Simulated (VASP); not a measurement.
SnSe, 4 atoms in the cell. The cell holds a slab with vacuum, 4 atoms: a = 4.606 Å, b = 4.328 Å, c = 28.968 Å, α = 90.00°, β = 90.00°, γ = 90.00°.  This cell differs from its parent crystal: uniaxial y strain +4.0%.

```yaml
Program: VASP 6.6.1
Task: single point
Functional: r2SCAN
Potentials_or_basis: VASP PAW PBE potentials, release 64 (Sn_d, Se)
Cutoff: 440 eV
k_mesh: 6 × 6 × 1
Occupations: gaussian, width 0.01 eV
Spin: no spin polarisation
Dipole_correction: yes
Further_INCAR_settings: ALGO = Normal; EDIFF = 1e-06; NBANDS = 28
```

Potentials or basis: VASP PAW PBE potentials, release 64 (Sn_d, Se).

Run with:

```sh
$ cat potpaw_PBE.64/Sn_d/POTCAR potpaw_PBE.64/Se/POTCAR > POTCAR
$ cp INCAR.step1 INCAR
$ mpirun -np 1 vasp_std > vasp.out
$ cp INCAR.step2 INCAR
$ mpirun -np 1 vasp_std > vasp.out
```

Hardware: 1 thread of Oxide Virtual Turin-like Processor (shared host).

Question: Estimate the wall time of this run.

Answer: Run time: 23 min on 1 thread of Oxide Virtual Turin-like Processor (shared host), peak memory 0.57 GiB. Counts: k points 16.
